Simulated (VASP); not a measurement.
# PbSe2 (Fm-3m) in VASP: settings compared

Aim: see how the results for PbSe2 move with the level of theory and the settings. Levels: PBE-based global hybrid with 15 % exact exchange, PBE-based screened hybrid with 35 % exact exchange. Tasks: single point.

Everything below comes from runs of VASP 6.6.1. Logs are shortened: lines on timing, memory, paths and dates and some standing lists are left out, and cuts for length are marked.

### 1 The cell of the first run

Symmetry: Fm-3m, No. 225, cubic system. The conventional cell has a = 7.073 Å, b = 7.073 Å, c = 7.073 Å, α = 90.00°, β = 90.00°, γ = 90.00°. Within 4.0 Å of Pb (site symmetry m-3m) lie 8 Se at 3.06 Å. Within 4.0 Å of Se (site symmetry -43m) lie 4 Pb at 3.06 Å and 6 Se at 3.54 Å.

### 2 Single point, PBE-based global hybrid with 15 % exact exchange

Contents of POSCAR:

```
PbSe2
1.0
    0.0000000000      3.5363334643      3.5363334643
    3.5363334643      0.0000000000      3.5363334643
    3.5363334643      3.5363334643      0.0000000000
Pb Se
1 2
Direct
    0.0000000000      0.0000000000      0.0000000000
    0.2500000000      0.2500000000      0.2500000000
    0.7500000000      0.7500000000      0.7500000000
```

Contents of INCAR.step1:

```
PREC = Accurate ; ENCUT = 400
EDIFF = 1E-5 ; ISMEAR = -1
SIGMA = 0.02 ; LREAL = False
LASPH = True ; NELM = 120
ALGO = Normal ; ISIF = 2
LWAVE = True ; LCHARG = False
GGA = PE ; NBANDS = 20
GGA_COMPAT = False
```

Contents of INCAR.step2:

```
PREC = Accurate ; ENCUT = 400
EDIFF = 1E-6 ; ISMEAR = -1
SIGMA = 0.02 ; LREAL = False
LASPH = True ; NELM = 120
ALGO = Normal ; ISIF = 2
LWAVE = False ; LCHARG = False
GGA = PE ; LHFCALC = True
AEXX = 0.15 ; PRECFOCK = Normal
ISTART = 1 ; NBANDS = 20
GGA_COMPAT = False
```

Contents of KPOINTS:

```
regular mesh
0
Gamma
  4 4 4
```

Potentials or basis: VASP PAW PBE potentials, release 64 (Pb_d, Se).

Launch:

```bash
cat potpaw_PBE.64/Pb_d/POTCAR potpaw_PBE.64/Se/POTCAR > POTCAR
cp INCAR.step1 INCAR
mpirun -np 1 vasp_std > vasp.out
cp INCAR.step2 INCAR
mpirun -np 1 vasp_std > vasp.out
```

OUTCAR:

```text
PREC = Accurate
   ENCUT = 400
   EDIFF = 1E-6
   ISMEAR = -1
   LREAL = False
   LASPH = True
   NELM = 120
   ISIF = 2
   GGA = PE
   LHFCALC = True
   AEXX = 0.15
   PRECFOCK = Normal
   ISTART = 1

 ion  position               nearest neighbor table
   1  0.000  0.000  0.000-   3 3.06   3 3.06   3 3.06   2 3.06   3 3.06   2 3.06   2 3.06   2 3.06

   2  0.250  0.250  0.250-   1 3.06   1 3.06   1 3.06   1 3.06
   3  0.750  0.750  0.750-   1 3.06   1 3.06   1 3.06   1 3.06

  LATTYP: Found a face centered cubic cell.
 ALAT       =     7.0726669286

  Lattice vectors:

 A1 = (   0.0000000000,   3.5363334643,   3.5363334643)
 A2 = (   3.5363334643,   0.0000000000,   3.5363334643)
 A3 = (   3.5363334643,   3.5363334643,   0.0000000000)

Analysis of symmetry for initial positions (statically):
=====================================================================
 Subroutine PRICEL returns:
 Original cell was already a primitive cell.

 Routine SETGRP: Setting up the symmetry group for a
 face centered cubic supercell.

 Subroutine GETGRP returns: Found 48 space group operations
 (whereof 48 operations were pure point group operations)
 out of a pool of 48 trial point group operations.

The static configuration has the point symmetry O_h .

Analysis of symmetry for dynamics (positions and initial velocities):
=====================================================================
 Subroutine PRICEL returns:
 Original cell was already a primitive cell.

 Routine SETGRP: Setting up the symmetry group for a
 face centered cubic supercell.

 Subroutine GETGRP returns: Found 48 space group operations
 (whereof 48 operations were pure point group operations)
 out of a pool of 48 trial point group operations.

The dynamic configuration has the point symmetry O_h .

 Subroutine INISYM returns: Found 48 space group operations
 (whereof 48 operations are pure point group operations),
 and found     1 'primitive' translations

----------------------------------------------------------------------------------------

                                     Primitive cell

  volume of cell :      88.4483

  direct lattice vectors                    reciprocal lattice vectors
     0.000000000  3.536333464  3.536333464    -0.141389381  0.141389381  0.141389381
     3.536333464  0.000000000  3.536333464     0.141389381 -0.141389381  0.141389381
     3.536333464  3.536333464  0.000000000     0.141389381  0.141389381 -0.141389381

  length of vectors
     5.001130746  5.001130746  5.001130746     0.244893592  0.244893592  0.244893592

  position of ions in fractional coordinates (direct lattice)
     0.000000000  0.000000000  0.000000000
     0.250000000  0.250000000  0.250000000
     0.750000000  0.750000000  0.750000000

  ion indices of the primitive-cell ions
   primitive index   ion index
                 1           1
                 2           2
                 3           3

----------------------------------------------------------------------------------------

 KPOINTS: regular mesh

Automatic generation of k-mesh.
 Grid dimensions read from file:
 generate k-points for:    4    4    4

 Generating k-lattice:

  Cartesian coordinates                     Fractional coordinates (reciprocal lattice)
    -0.035347345  0.035347345  0.035347345     0.250000000  0.000000000  0.000000000
     0.035347345 -0.035347345  0.035347345     0.000000000  0.250000000  0.000000000
     0.035347345  0.035347345 -0.035347345     0.000000000  0.000000000  0.250000000

  Length of vectors
     0.061223398  0.061223398  0.061223398

  Shift w.r.t. Gamma in fractional coordinates (k-lattice)
     0.000000000  0.000000000  0.000000000

 Subroutine IBZKPT returns following result:
 ===========================================

 Found      8 irreducible k-points:

 Following reciprocal coordinates:
            Coordinates               Weight
  0.000000  0.000000  0.000000      1.000000
  0.250000  0.000000  0.000000      8.000000
  0.500000  0.000000  0.000000      4.000000
  0.250000  0.250000  0.000000      6.000000
  0.500000  0.250000  0.000000     24.000000
 -0.250000  0.250000  0.000000     12.000000
  0.500000  0.500000  0.000000      3.000000
 -0.250000  0.500000  0.250000      6.000000
   k-points           NKPTS =      8   k-points in BZ     NKDIM =     64   number of bands    NBANDS=     20
   number of dos      NEDOS =    301   number of ions     NIONS =      3
   total plane-waves  NPLWV =  46656
   dimension x,y,z NGX =    36 NGY =   36 NGZ =   36
   dimension x,y,z NGXF=    72 NGYF=   72 NGZF=   72
   ions per type =               1   2
   NGX,Y,Z   is equivalent  to a cutoff of  11.97, 11.97, 11.97 a.u.
   NGXF,Y,Z  is equivalent  to a cutoff of  23.93, 23.93, 23.93 a.u.
 SYSTEM =  unknown system
   PREC   = accura    normal or accurate (medium, high low for compatibility)
   ISTART =      1    job   : 0-new  1-cont  2-samecut
   ICHARG =      0    charge: 1-file 2-atom 10-const
   ISPIN  =      1    spin polarized calculation?
   LNONCOLLINEAR =      F non collinear calculations
   LSORBIT =      F    spin-orbit coupling
   LASPH  =      T    aspherical Exc in radial PAW
   ENCUT  =  400.0 eV  29.40 Ry    5.42 a.u.   8.16  8.16  8.16*2*pi/ulx,y,z
   NELM   =    120;   NELMIN=  2; NELMDL=  0     # of ELM steps
   EDIFF  = 0.1E-05   stopping-criterion for ELM
   LREAL  =      F    real-space projection
   EDIFFG = 0.1E-04   stopping-criterion for IOM
   NSW    =      0    number of steps for IOM
   IBRION =     -1    ionic relax: 0-MD 1-quasi-New 2-CG
   NFREE  =      0    steps in history (QN), initial steepest desc. (CG)
   ISIF   =      2    stress and relaxation
   ISYM   =      3    0-nonsym 1-usesym 2-fastsym
   POTIM  = 0.5000    time-step for ionic-motion
   TEBEG  =    0.0;   TEEND  =   0.0 temperature during run
   PSTRESS=    0.0 pullay stress
   NELECT =      26.0000    total number of electrons
   NUPDOWN=      -1.0000    fix difference up-down
   EMIN   =  10.00;   EMAX   =-10.00  energy-range for DOS
   EFERMI =   0.00;   METHOD = LEGACY
   ISMEAR =    -1;   SIGMA  =   0.02  broadening in eV -4-tet -1-fermi 0-gaus
   EFERMI_NEDOS =   21; number of points for ismear=-14 and -15
   IALGO  =     38    algorithm
   IMIX   =      1    mixing-type and parameters
     AMIX     =   0.40;   BMIX     =  1.00
     AMIX_MAG =   1.60;   BMIX_MAG =  1.00
  volume/ion in A,a.u.               =      29.48       198.96
  Fermi-wavevector in a.u.,A,eV,Ry     =   1.088519  2.057003 16.121188  1.184874
  Thomas-Fermi vector in A             =   2.224702
   LORBIT       =      0    0 simple, 1 ext, 2 COOP (PROOUT), +10 PAW based schemes
   GGA     = PE    functional components
   LHFCALC =     T    Hartree Fock is set to
   PRECFOCK=normal    Normal, Fast or Accurate (Low or Medium for compatibility)
   ENCUT4O =  -1.0   cutoff for four orbital integrals eV
   NKREDX  =     1    reduce k-point grid by
   NKREDY  =     1    reduce k-point grid by
   NKREDZ  =     1    reduce k-point grid by
   AEXX    =    0.1500 exact exchange contribution
   HFSCREEN=    0.0000 screening length (either q_TF or 0.3 A-1)
   HFSCREENC=   0.0000 screening length for correlation (either q_TF or 0.3 A-1)
   ENCUTFOCK=  -1.0 apply spherical cutoff to Coloumb kernel
   IVDW    =     0    specifies the selected vdW correction
   LEPSILON=     F    determine dielectric tensor
   LRPA    =     F    only Hartree local field effects (RPA)
 non-spin polarized calculation
  energy-cutoff  :      400.00
  volume of cell :       88.45
 maximum number of plane-waves:      1639
 NGX is ok and might be reduce to    36
  NGX = 28; NGY = 28; NGZ = 28

 number of electron      26.0000003 magnetization

 Free energy of the ion-electron system (eV)
  ---------------------------------------------------
  ext. energy  EPLUGINS =         0.00000000
  ---------------------------------------------------
  free energy    TOTEN  =       -12.17164421 eV

  energy without entropy =      -12.16396804  energy(sigma->0) =      -12.16780612

 E-fermi :   3.0735     XC(G=0):  -7.9570

 val. band max:        2.7788816474   @ k =  -0.2500   0.2500   0.0000
 cond. band min:       3.1002176109   @ k =   0.5000   0.2500   0.0000
 fundamental gap:      0.3213359635
 Fermi energy:         3.0735176024

 k-point     1 :       0.0000    0.0000    0.0000
  band No.  band energies     occupation
      1     -14.3713      2.00000
      2     -14.3713      2.00000
      3     -14.3713      2.00000
      4     -14.3211      2.00000
      5     -14.3211      2.00000
      6     -11.4412      2.00000
[... 12 lines left out ...]
     19      10.3358      0.00000
     20      10.3358      0.00000

 k-point     2 :       0.2500    0.0000    0.0000
  band No.  band energies     occupation
      1     -14.3918      2.00000
      2     -14.3660      2.00000
      3     -14.3660      2.00000
      4     -14.3208      2.00000
      5     -14.3208      2.00000
      6     -11.0702      2.00000
[... 12 lines left out ...]
     19      11.4960      0.00000
     20      11.7725      0.00000

 k-point     3 :       0.5000    0.0000    0.0000
  band No.  band energies     occupation
      1     -14.4144      2.00000
      2     -14.3616      2.00000
      3     -14.3616      2.00000
      4     -14.3198      2.00000
      5     -14.3198      2.00000
      6     -10.1492      2.00000
[... 12 lines left out ...]
     19      12.0904      0.00000
     20      12.0904      0.00000

 k-point     4 :       0.2500    0.2500    0.0000
  band No.  band energies     occupation
      1     -14.4031      2.00000
      2     -14.3608      2.00000
      3     -14.3608      2.00000
      4     -14.3240      2.00000
      5     -14.3185      2.00000
      6     -10.9799      2.00000
[... 12 lines left out ...]
     19      11.7309      0.00000
     20      12.3555      0.00000

 k-point     5 :       0.5000    0.2500    0.0000
  band No.  band energies     occupation
      1     -14.4115      2.00000
      2     -14.3696      2.00000
      3     -14.3555      2.00000
      4     -14.3239      2.00000
      5     -14.3182      2.00000
      6     -10.3267      2.00000
[... 12 lines left out ...]
     19      12.3295      0.00000
     20      13.1201      0.00000

 k-point     6 :      -0.2500    0.2500    0.0000
  band No.  band energies     occupation
      1     -14.3947      2.00000
      2     -14.3796      2.00000
      3     -14.3600      2.00000
      4     -14.3213      2.00000
      5     -14.3207      2.00000
      6     -10.5260      2.00000
[... 12 lines left out ...]
     19      12.5655      0.00000
     20      13.1219      0.00000

 k-point     7 :       0.5000    0.5000    0.0000
  band No.  band energies     occupation
      1     -14.4354      2.00000
      2     -14.3500      2.00000
      3     -14.3500      2.00000
      4     -14.3271      2.00000
      5     -14.3159      2.00000
      6     -10.3430      2.00000
[... 12 lines left out ...]
     19      11.5654      0.00000
     20      12.5019      0.00000

 k-point     8 :      -0.2500    0.5000    0.2500
  band No.  band energies     occupation
      1     -14.3947      2.00000
      2     -14.3947      2.00000
      3     -14.3500      2.00000
      4     -14.3243      2.00000
      5     -14.3186      2.00000
      6      -9.9337      2.00000
[... 12 lines left out ...]
     19      12.9090      0.00000
     20      12.9090      0.00000

------------------------ aborting loop because EDIFF is reached ----------------------------------------

  FORCE on cell =-STRESS in cart. coord.  units (eV):
  Direction    XX          YY          ZZ          XY          YZ          ZX
  --------------------------------------------------------------------------------------
  -------------------------------------------------------------------------------------
  Total        0.2454487      0.2454487      0.2454487     -0.0000000     -0.0000000      0.0000000
  in kB        4.4461246      4.4461246      4.4461246     -0.0000000     -0.0000000      0.0000000
  external PRESSURE =       4.4461246 kB  Pullay stress =       0.0000000 kB

 VOLUME and BASIS-vectors are now :
 -----------------------------------------------------------------------------
  energy-cutoff  :      400.00
  volume of cell :       88.45
      direct lattice vectors                 reciprocal lattice vectors
     0.000000000  3.536333464  3.536333464    -0.141389381  0.141389381  0.141389381
     3.536333464  0.000000000  3.536333464     0.141389381 -0.141389381  0.141389381
     3.536333464  3.536333464  0.000000000     0.141389381  0.141389381 -0.141389381

 POSITION                                       TOTAL-FORCE (eV/Angst)
 -----------------------------------------------------------------------------------
      0.00000      0.00000      0.00000        -0.000000     -0.000000      0.000000
      1.76817      1.76817      1.76817        -0.000000      0.000000     -0.000000
      5.30450      5.30450      5.30450         0.000000     -0.000000      0.000000
 -----------------------------------------------------------------------------------
    total drift:                               -0.000001     -0.000002     -0.000001

  FREE ENERGIE OF THE ION-ELECTRON SYSTEM (eV)
  ---------------------------------------------------
  free  energy   TOTEN  =       -12.1716442111 eV

  energy  without entropy=      -12.1639680365  energy(sigma->0) =      -12.16780612
```

Run time: 34 min. Hardware: 1 thread of Oxide Virtual Turin-like, shared host; peak memory 0.19 GiB.

What came out:

| Item | Value |
| --- | --- |
| Free energy | -12.1716 eV |
| Pressure | 0.4 GPa |
| Band gap on the k mesh | zero (bands 13 and 14 overlap by 1.99 eV) |

Caveat: the k points lie up to 0.38 Å⁻¹ apart, too coarse for converged energies and pressures of a metal; the structure was generated, so it needn't be the stable form of PbSe2; the PAW data sets were made with another functional, which shifts forces and pressure a little; spin-orbit coupling is left out, which moves the levels of the heavy elements.

### 3 Single point, PBE-based screened hybrid with 35 % exact exchange

POSCAR is that of step 2.

Contents of INCAR.step1:

```
SYSTEM = PbSe2
PREC = Accurate
ENCUT = 400
EDIFF = 1E-5
ISMEAR = -1
SIGMA = 0.02
LREAL = .False.
LASPH = .True.
NELM = 120
ALGO = Normal
ISIF = 2
LWAVE = .True.
LCHARG = .False.
NBANDS = 20
GGA = PE
GGA_COMPAT = .False.
```

Contents of INCAR.step2:

```
SYSTEM = PbSe2
PREC = Accurate
ENCUT = 400
EDIFF = 1E-6
ISMEAR = -1
SIGMA = 0.02
LREAL = .False.
LASPH = .True.
NELM = 120
ALGO = Normal
ISIF = 2
LWAVE = .False.
LCHARG = .False.
GGA = PE
LHFCALC = .True.
AEXX = 0.35
HFSCREEN = 0.2078
PRECFOCK = Normal
NBANDS = 20
ISTART = 1
GGA_COMPAT = .False.
```

Contents of KPOINTS:

```
Automatic mesh
0
Gamma
  4 4 4
  0 0 0
```

Potentials or basis: VASP PAW PBE potentials, release 64 (Pb_d, Se).

Launch:

```bash
cat potpaw_PBE.64/Pb_d/POTCAR potpaw_PBE.64/Se/POTCAR > POTCAR
cp INCAR.step1 INCAR
mpirun -np 1 vasp_std > vasp.out
cp INCAR.step2 INCAR
mpirun -np 1 vasp_std > vasp.out
```

Run time: 35 min. Hardware: 1 thread of Oxide Virtual Turin-like, shared host; peak memory 0.29 GiB.

It converged, with:

| Quantity | Value |
| --- | --- |
| Free energy | -12.9113 eV |
| Pressure | -1.9 GPa |
| Band gap on the k mesh | zero (bands 13 and 14 overlap by 1.77 eV) |

Levels at points of the mesh, in eV from the Fermi level:
```tsv
k point	band 10	band 11	band 12	band 13	band 14	band 15	band 16	band 17
(0.00, 0.00, 0.00)	-2.62	-2.62	-1.12	-1.12	-1.12	3.25	3.25	3.25
(0.50, 0.00, 0.00)	-2.93	-2.73	-1.77	-1.77	0.82	5.37	5.37	6.69
(0.50, 0.50, 0.00)	-4.49	-1.36	0.47	0.47	0.90	3.73	6.75	6.75
```

Caveat: the k points lie up to 0.38 Å⁻¹ apart, too coarse for converged energies and pressures of a metal; the structure was generated, so it needn't be the stable form of PbSe2; the PAW data sets were made with another functional, which shifts forces and pressure a little; spin-orbit coupling is left out, which moves the levels of the heavy elements.

The gap in the log of VASP goes by the Fermi energy; the results here count the filled bands.